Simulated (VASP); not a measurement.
The system is LiBiSe2.

```
Li Bi Se
1.0
     1.88054    1.08573    6.14182
    -1.88054    1.08573    6.14182
     0.00000   -2.17146    6.14182
Li Bi Se
1 1 2
Direct
  0.00000 0.00000 0.00000
  0.50000 0.50000 0.50000
  0.25000 0.25000 0.25000
  0.75000 0.75000 0.75000
```

* Program: VASP 6.6.1
* Task: relaxation of cell and atoms
* Functional: PBE
* Potentials or basis: VASP PAW PBE potentials, release 64 (Li_sv, Bi_d, Se)
* Cutoff: 600 eV
* k mesh: 8 × 8 × 8
* Occupations: fermi-dirac, width 0.02 eV
* Spin: no spin polarisation

At the start: pressure 29.7 GPa; volume 18.81 Å³/atom.

Q: Where does the relaxation end?

A: Over 8 steps the energy falls by 484.8 meV/atom and the volume is 24.58 Å³/atom (+30.7 %); space group R-3m (No. 166, to 0.1 Å) before and after.

Step by step:
```csv
step,energy change (eV),largest force (eV/Å),pressure (GPa),volume (Å³)
1,0.0000,3.3388,29.70,75.24
2,-1.2374,1.0863,-7.37,119.95
3,-1.9364,0.0793,-0.18,98.39
4,-1.9366,0.0402,0.13,97.89
5,-1.9382,0.0194,0.11,97.98
6,-1.9393,0.0164,0.10,98.14
7,-1.9393,0.0042,-0.06,98.41
8,-1.9393,0.0031,0.00,98.32
```

Final structure:
```xyz
4
Lattice="2.0696 1.1949 6.6260 -2.0696 1.1949 6.6260 0.0000 -2.3898 6.6260" Properties=species:S:1:pos:R:3 pbc="T T T"
Li    0.0000    0.0000    0.0000
Bi    0.0000    0.0000    9.9390
Se    0.0000    0.0000    5.0695
Se    0.0000    0.0000   14.8085
```

Caveat: the cutoff is under 1.25 times the usual one of these potentials, so pressure, stress and relaxed cells hold a basis-set (Pulay) error; the volume moved by over 15 % at a fixed basis, so the end points are rough.

Time and hardware: the PBE cell relaxation behind this (4 atoms in its input) needed 15 min (wall time) on one MPI rank of Intel Xeon 6975P-C (Granite Rapids). The command was `mpirun -np 1 vasp_std > vasp.out`. The host was shared with other jobs.
